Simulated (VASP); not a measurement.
# B4PdRu2 (I4/mmm) in VASP: further runs

The runs below take B4PdRu2 through single point, with PBE, r2SCAN.

All numbers are computed with VASP 6.6.1; they aren't measurements. Logs are shortened: lines on timing, memory, paths and dates and some standing lists are left out, and cuts for length are marked.

### 1 The cell of the first run

Symmetry: I4/mmm, No. 139, tetragonal system. Conventional cell: a = 4.952 Å, b = 4.952 Å, c = 5.534 Å, α = 90.00°, β = 90.00°, γ = 90.00°. B (site symmetry m2m) has 2 B at 1.75 Å and 1 Pd at 2.26 Å and 4 Ru at 2.29 Å within 2.3 Å. Within 3.0 Å of Ru (site symmetry -4m2) lie 8 B at 2.29 Å and 2 Ru at 2.77 Å and 4 Pd at 2.84 Å. Within 3.1 Å of Pd (site symmetry 4/mmm) lie 12 B at 2.26 to 3.03 Å and 8 Ru at 2.84 Å.

The cell was generated, and may not be a known phase.

### 2 Single point, PBE

Input file INCAR:

```
PREC = Accurate
ENCUT = 500
EDIFF = 1E-6
ISMEAR = 0
SIGMA = 0.1
LREAL = F
LASPH = T
NELM = 120
ALGO = Normal
ISIF = 2
LWAVE = F
LCHARG = T
GGA = PE
LELF = T
LVHAR = T
NBANDS = 34
GGA_COMPAT = F
```

Input file KPOINTS:

```
Automatic mesh
0
Gamma
  6 6 6
```

Input file POSCAR:

```
B4PdRu2
1.0
   -2.4757961650      2.4757961650      2.7667915406
    2.4757961650     -2.4757961650      2.7667915406
    2.4757961650      2.4757961650     -2.7667915406
B Ru Pd
4 2 1
Direct
    0.3232687123      0.3232687123      0.6465374245
    0.3232687123      0.6767312877      0.0000000000
    0.6767312877      0.6767312877      0.3534625755
    0.6767312877      0.3232687123      0.0000000000
    0.7500000000      0.2500000000      0.5000000000
    0.2500000000      0.7500000000      0.5000000000
    0.0000000000      0.0000000000      0.0000000000
```

Potentials or basis: VASP PAW PBE potentials, release 64 (B, Ru_pv, Pd).

Command:

```console
cat potpaw_PBE.64/B/POTCAR potpaw_PBE.64/Ru_pv/POTCAR potpaw_PBE.64/Pd/POTCAR > POTCAR
mpirun -np 1 vasp_std > vasp.out
```

OUTCAR:

```text
PREC = Accurate
   ENCUT = 500
   EDIFF = 1E-6
   ISMEAR = 0
   LREAL = F
   LASPH = T
   NELM = 120
   ISIF = 2
   GGA = PE

 ion  position               nearest neighbor table
   1  0.323  0.323  0.647-   2 1.75   4 1.75   7 2.26   6 2.29   5 2.29   6 2.29   5 2.29
   2  0.323  0.677  0.000-   3 1.75   1 1.75   7 2.26   6 2.29   5 2.29   6 2.29   5 2.29
   3  0.677  0.677  0.353-   2 1.75   4 1.75   7 2.26   5 2.29   6 2.29   5 2.29   6 2.29
   4  0.677  0.323  0.000-   3 1.75   1 1.75   7 2.26   5 2.29   6 2.29   5 2.29   6 2.29
   5  0.750  0.250  0.500-   1 2.29   3 2.29   2 2.29   4 2.29   4 2.29   2 2.29   3 2.29   1 2.29
                             6 2.77   6 2.77   7 2.84   7 2.84   7 2.84   7 2.84
   6  0.250  0.750  0.500-   1 2.29   3 2.29   2 2.29   4 2.29   2 2.29   4 2.29   3 2.29   1 2.29
                             5 2.77   5 2.77   7 2.84   7 2.84   7 2.84   7 2.84
   7  0.000  0.000  0.000-   1 2.26   3 2.26   4 2.26   2 2.26   5 2.84   5 2.84   6 2.84   6 2.84
                             5 2.84   6 2.84   5 2.84   6 2.84

  LATTYP: Found a body centered tetragonal cell.
 ALAT       =     4.9515923300
 C/A-ratio  =     1.1175360798

  Lattice vectors:

 A1 = (  -2.4757961650,   2.4757961650,   2.7667915406)
 A2 = (   2.4757961650,  -2.4757961650,   2.7667915406)
 A3 = (   2.4757961650,   2.4757961650,  -2.7667915406)

Analysis of symmetry for initial positions (statically):
=====================================================================
 Subroutine PRICEL returns:
 Original cell was already a primitive cell.

 Routine SETGRP: Setting up the symmetry group for a
 body centered tetragonal supercell.

 Subroutine GETGRP returns: Found 16 space group operations
 (whereof 16 operations were pure point group operations)
 out of a pool of 16 trial point group operations.

The static configuration has the point symmetry D_4h.

Analysis of symmetry for dynamics (positions and initial velocities):
=====================================================================
 Subroutine PRICEL returns:
 Original cell was already a primitive cell.

 Routine SETGRP: Setting up the symmetry group for a
 body centered tetragonal supercell.

 Subroutine GETGRP returns: Found 16 space group operations
 (whereof 16 operations were pure point group operations)
 out of a pool of 16 trial point group operations.

The dynamic configuration has the point symmetry D_4h.

 Subroutine INISYM returns: Found 16 space group operations
 (whereof 16 operations are pure point group operations),
 and found     1 'primitive' translations

----------------------------------------------------------------------------------------

                                     Primitive cell

  volume of cell :      67.8369

  direct lattice vectors                    reciprocal lattice vectors
    -2.475796165  2.475796165  2.766791541     0.000000000  0.201955236  0.180714735
     2.475796165 -2.475796165  2.766791541     0.201955236  0.000000000  0.180714735
     2.475796165  2.475796165 -2.766791541     0.201955236  0.201955236  0.000000000

  length of vectors
     4.462540614  4.462540614  4.462540614     0.271005042  0.271005042  0.285607834

  position of ions in fractional coordinates (direct lattice)
     0.323268712  0.323268712  0.646537424
     0.323268712  0.676731288  0.000000000
     0.676731288  0.676731288  0.353462575
     0.676731288  0.323268712  0.000000000
     0.750000000  0.250000000  0.500000000
     0.250000000  0.750000000  0.500000000
     0.000000000  0.000000000  0.000000000

  ion indices of the primitive-cell ions
   primitive index   ion index
                 1           1
                 2           2
                 3           3
                 4           4
                 5           5
                 6           6
                 7           7

----------------------------------------------------------------------------------------

 KPOINTS: Automatic mesh

Automatic generation of k-mesh.
 Grid dimensions read from file:
 generate k-points for:    6    6    6

 Generating k-lattice:

  Cartesian coordinates                     Fractional coordinates (reciprocal lattice)
     0.000000000  0.033659206  0.030119122     0.166666667 -0.000000000  0.000000000
     0.033659206  0.000000000  0.030119122    -0.000000000  0.166666667  0.000000000
     0.033659206  0.033659206  0.000000000     0.000000000  0.000000000  0.166666667

  Length of vectors
     0.045167507  0.045167507  0.047601306

  Shift w.r.t. Gamma in fractional coordinates (k-lattice)
     0.000000000  0.000000000  0.000000000

 Subroutine IBZKPT returns following result:
 ===========================================

 Found     30 irreducible k-points:

 Following reciprocal coordinates:
            Coordinates               Weight
  0.000000  0.000000  0.000000      1.000000
  0.166667  0.000000  0.000000      8.000000
  0.333333  0.000000  0.000000      8.000000
  0.500000 -0.000000  0.000000      4.000000
  0.166667  0.166667  0.000000      8.000000
  0.333333  0.166667 -0.000000     16.000000
[... 16 lines left out ...]
 -0.333333 -0.333333  0.166667      8.000000
 -0.166667 -0.333333  0.166667      8.000000
 [... further k-points ...]
   k-points           NKPTS =     30   k-points in BZ     NKDIM =     30   number of bands    NBANDS=     34
   number of dos      NEDOS =    301   number of ions     NIONS =      7
   total plane-waves  NPLWV =  46656
   dimension x,y,z NGX =    36 NGY =   36 NGZ =   36
   dimension x,y,z NGXF=    72 NGYF=   72 NGZF=   72
   ions per type =               4   2   1
   NGX,Y,Z   is equivalent  to a cutoff of  13.41, 13.41, 13.41 a.u.
   NGXF,Y,Z  is equivalent  to a cutoff of  26.82, 26.82, 26.82 a.u.
 SYSTEM =  unknown system
   PREC   = accura    normal or accurate (medium, high low for compatibility)
   ISTART =      0    job   : 0-new  1-cont  2-samecut
   ICHARG =      2    charge: 1-file 2-atom 10-const
   ISPIN  =      1    spin polarized calculation?
   LNONCOLLINEAR =      F non collinear calculations
   LSORBIT =      F    spin-orbit coupling
   LASPH  =      T    aspherical Exc in radial PAW
   ENCUT  =  500.0 eV  36.75 Ry    6.06 a.u.   8.14  8.14  8.14*2*pi/ulx,y,z
   NELM   =    120;   NELMIN=  2; NELMDL= -5     # of ELM steps
   EDIFF  = 0.1E-05   stopping-criterion for ELM
   LREAL  =      F    real-space projection
   EDIFFG = 0.1E-04   stopping-criterion for IOM
   NSW    =      0    number of steps for IOM
   IBRION =     -1    ionic relax: 0-MD 1-quasi-New 2-CG
   NFREE  =      0    steps in history (QN), initial steepest desc. (CG)
   ISIF   =      2    stress and relaxation
   ISYM   =      2    0-nonsym 1-usesym 2-fastsym
   POTIM  = 0.5000    time-step for ionic-motion
   TEBEG  =    0.0;   TEEND  =   0.0 temperature during run
   PSTRESS=    0.0 pullay stress
   NELECT =      50.0000    total number of electrons
   NUPDOWN=      -1.0000    fix difference up-down
   EMIN   =  10.00;   EMAX   =-10.00  energy-range for DOS
   EFERMI =   0.00;   METHOD = LEGACY
   ISMEAR =     0;   SIGMA  =   0.10  broadening in eV -4-tet -1-fermi 0-gaus
   EFERMI_NEDOS =   21; number of points for ismear=-14 and -15
   IALGO  =     38    algorithm
   IMIX   =      4    mixing-type and parameters
     AMIX     =   0.40;   BMIX     =  1.00
     AMIX_MAG =   1.60;   BMIX_MAG =  1.00
  volume/ion in A,a.u.               =       9.69        65.40
  Fermi-wavevector in a.u.,A,eV,Ry     =   1.478800  2.794527 29.753892  2.186849
  Thomas-Fermi vector in A             =   2.593036
   LORBIT       =      0    0 simple, 1 ext, 2 COOP (PROOUT), +10 PAW based schemes
   GGA     = PE    functional components
   LHFCALC =     F    Hartree Fock is set to
   AEXX    =    0.0000 exact exchange contribution
   IVDW    =     0    specifies the selected vdW correction
   LEPSILON=     F    determine dielectric tensor
   LRPA    =     F    only Hartree local field effects (RPA)
 non-spin polarized calculation
 Gauss-broadening in eV      SIGMA  =   0.10
  energy-cutoff  :      500.00
  volume of cell :       67.84
 maximum number of plane-waves:      1742
 NGX is ok and might be reduce to    36

 number of electron      49.9999997 magnetization

 Free energy of the ion-electron system (eV)
  ---------------------------------------------------
  ext. energy  EPLUGINS =         0.00000000
  ---------------------------------------------------
  free energy    TOTEN  =       -50.75232704 eV

  energy without entropy =      -50.74504557  energy(sigma->0) =      -50.74868631

 E-fermi :  10.4493     XC(G=0): -13.2635

 val. band max:       10.4427151931   @ k =  -0.3333  -0.3333   0.3333
 cond. band min:      10.4696514176   @ k =  -0.1667   0.5000   0.1667
 fundamental gap:      0.0269362245
 Fermi energy:        10.4492718319

 k-point     1 :       0.0000    0.0000    0.0000
  band No.  band energies     occupation
      1     -32.8418      2.00000
      2     -32.4002      2.00000
      3     -32.3135      2.00000
      4     -32.3135      2.00000
      5     -32.2966      2.00000
      6     -32.2966      2.00000
[... 26 lines left out ...]
     33      17.7005      0.00000
     34      18.1166      0.00000

 k-point     2 :       0.1667    0.0000    0.0000
  band No.  band energies     occupation
      1     -32.8129      2.00000
      2     -32.4307      2.00000
      3     -32.3129      2.00000
      4     -32.3126      2.00000
      5     -32.2977      2.00000
      6     -32.2976      2.00000
[... 26 lines left out ...]
     33      17.6533      0.00000
     34      17.7065      0.00000
[... 775 lines left out ...]
     33      17.6643      0.00000
     34      18.8116      0.00000

 k-point    24 :      -0.1667   -0.3333    0.1667
  band No.  band energies     occupation
      1     -32.6274      2.00000
      2     -32.6213      2.00000
      3     -32.3212      2.00000
      4     -32.3210      2.00000
      5     -32.2898      2.00000
      6     -32.2896      2.00000
[... 26 lines left out ...]
     33      18.0068      0.00000
     34      18.0514      0.00000

 [... further k-points ...]

------------------------ aborting loop because EDIFF is reached ----------------------------------------

  FORCE on cell =-STRESS in cart. coord.  units (eV):
  Direction    XX          YY          ZZ          XY          YZ          ZX
  --------------------------------------------------------------------------------------
  -------------------------------------------------------------------------------------
  Total       -0.0456345     -0.0456345     -0.2508585      0.0000000     -0.0000000      0.0000000
  in kB       -1.0777988     -1.0777988     -5.9247937      0.0000000     -0.0000000      0.0000000
  external PRESSURE =      -2.6934638 kB  Pullay stress =       0.0000000 kB

 VOLUME and BASIS-vectors are now :
 -----------------------------------------------------------------------------
  energy-cutoff  :      500.00
  volume of cell :       67.84
      direct lattice vectors                 reciprocal lattice vectors
    -2.475796165  2.475796165  2.766791541     0.000000000  0.201955236  0.180714735
     2.475796165 -2.475796165  2.766791541     0.201955236  0.000000000  0.180714735
     2.475796165  2.475796165 -2.766791541     0.201955236  0.201955236  0.000000000

 POSITION                                       TOTAL-FORCE (eV/Angst)
 -----------------------------------------------------------------------------------
      1.60069      1.60069      0.00000         0.025359      0.025359     -0.000000
      0.87510     -0.87510      2.76679        -0.025359      0.025359      0.000000
      0.87510      0.87510      2.76679        -0.025359     -0.025359      0.000000
     -0.87510      0.87510      2.76679         0.025359     -0.025359      0.000000
      0.00000      2.47580      1.38340         0.000000      0.000000      0.000000
      2.47580      0.00000      1.38340        -0.000000      0.000000      0.000000
      0.00000      0.00000      0.00000         0.000000     -0.000000      0.000000
 -----------------------------------------------------------------------------------
    total drift:                                0.000000      0.000000     -0.000000

  FREE ENERGIE OF THE ION-ELECTRON SYSTEM (eV)
  ---------------------------------------------------
  free  energy   TOTEN  =       -50.7523270376 eV

  energy  without entropy=      -50.7450455737  energy(sigma->0) =      -50.74868631
```

Run time: 71 s. Hardware: 1 thread of Intel Xeon 8481C, shared host; peak memory 0.24 GiB.

What came out:

```
Free energy            : -50.7523 eV
Pressure               : -0.3 GPa
Largest force          : 0.036 eV/Å
Band gap on the k mesh : zero (bands 25 and 26 overlap by 1.84 eV)
```

Forces on the atoms (eV/Å):
```
B    0.025  0.025  0.000
B   -0.025  0.025  0.000
B   -0.025 -0.025  0.000
B    0.025 -0.025  0.000
Ru   0.000  0.000  0.000
Ru   0.000  0.000  0.000
Pd   0.000  0.000  0.000
```

Levels at points of the mesh, in eV from the Fermi level:
| k point | band 23 | band 24 | band 25 | band 26 | band 27 | band 28 |
| --- | --- | --- | --- | --- | --- | --- |
| (0.00, 0.00, 0.00) | -1.36 | -0.67 | 0.25 | 1.14 | 1.48 | 1.48 |
| (0.50, 0.00, 0.00) | -1.41 | -1.22 | 1.30 | 1.38 | 1.38 | 1.49 |
| (0.50, 0.50, 0.00) | -0.92 | -0.86 | -0.24 | 0.17 | 1.95 | 2.17 |
| (0.50, 0.50, 0.50) | -1.45 | -1.19 | -1.08 | -0.30 | 1.72 | 2.99 |

### 3 Single point, r2SCAN

Input file POSCAR:

```
B4PdRu2
1.0
   -2.4750452313      2.4750452313      2.7662718616
    2.4750452313     -2.4750452313      2.7662718616
    2.4750452313      2.4750452313     -2.7662718616
B Ru Pd
4 2 1
Direct
    0.3233461735      0.3233461735      0.6466923469
    0.3233461735      0.6766538265      0.0000000000
    0.6766538265      0.6766538265      0.3533076531
    0.6766538265      0.3233461735      0.0000000000
    0.7500000000      0.2500000000      0.5000000000
    0.2500000000      0.7500000000      0.5000000000
    0.0000000000      0.0000000000      0.0000000000
```

Input file INCAR.step1:

```
SYSTEM = B4PdRu2
PREC = Accurate
ENCUT = 550
ISMEAR = 0
SIGMA = 0.1
LREAL = .False.
LASPH = .True.
NELM = 120
NBANDS = 34
GGA = PE
ALGO = Normal
EDIFF = 1E-5
LWAVE = .True.
LCHARG = .False.
GGA_COMPAT = .False.
```

Input file INCAR.step2:

```
SYSTEM = B4PdRu2
PREC = Accurate
ENCUT = 550
EDIFF = 1E-6
ISMEAR = 0
SIGMA = 0.1
LREAL = .False.
LASPH = .True.
NELM = 120
ALGO = Normal
ISIF = 2
LWAVE = .False.
LCHARG = .False.
METAGGA = R2SCAN
LMIXTAU = .True.
NBANDS = 34
ISTART = 1
GGA_COMPAT = .False.
```

Input file KPOINTS:

```
regular mesh
0
Gamma
  10 10 10
  0 0 0
```

Potentials or basis: VASP PAW PBE potentials, release 64 (B, Ru_pv, Pd).

Command:

```console
cat potpaw_PBE.64/B/POTCAR potpaw_PBE.64/Ru_pv/POTCAR potpaw_PBE.64/Pd/POTCAR > POTCAR
cp INCAR.step1 INCAR
mpirun -np 1 vasp_std > vasp.out
cp INCAR.step2 INCAR
mpirun -np 1 vasp_std > vasp.out
```

Run time: 28 min. Hardware: 1 thread of Oxide Virtual Turin-like, shared host; peak memory 0.34 GiB.

It converged, with:

```
Free energy            : -103.3789 eV
Pressure               : -2.9 GPa
Largest force          : 0.035 eV/Å
Band gap on the k mesh : zero (bands 25 and 26 overlap by 1.99 eV)
```

Forces in eV/Å, atoms in the order of the input:
```
B   -0.025 -0.025  0.000
B    0.025 -0.025  0.000
B    0.025  0.025  0.000
B   -0.025  0.025  0.000
Ru   0.000  0.000  0.000
Ru   0.000  0.000  0.000
Pd   0.000  0.000  0.000
```

Stress tensor (GPa, compression positive):
```
-2.95  0.00  0.00
 0.00 -2.95  0.00
 0.00  0.00 -2.65
```

Levels at points of the mesh, in eV from the Fermi level:
```csv
k point,band 21,band 22,band 23,band 24,band 25,band 26,band 27,band 28,band 29,band 30
"(0.00, 0.00, 0.00)",-1.89,-1.55,-1.55,-0.88,0.12,1.08,1.44,1.44,2.13,4.26
"(0.50, 0.00, 0.00)",-1.83,-1.63,-1.60,-1.42,1.21,1.34,1.38,1.44,3.42,3.56
"(0.50, 0.50, 0.00)",-1.81,-1.63,-1.13,-1.00,-0.40,0.01,1.96,2.19,2.55,3.22
"(0.50, 0.50, 0.50)",-1.94,-1.94,-1.69,-1.37,-1.26,-0.48,1.69,3.08,3.08,3.11
```

Caveat: the PAW data sets were made with another functional, which shifts forces and pressure a little.

The gap in the log of VASP goes by the Fermi energy; the results here count the filled bands.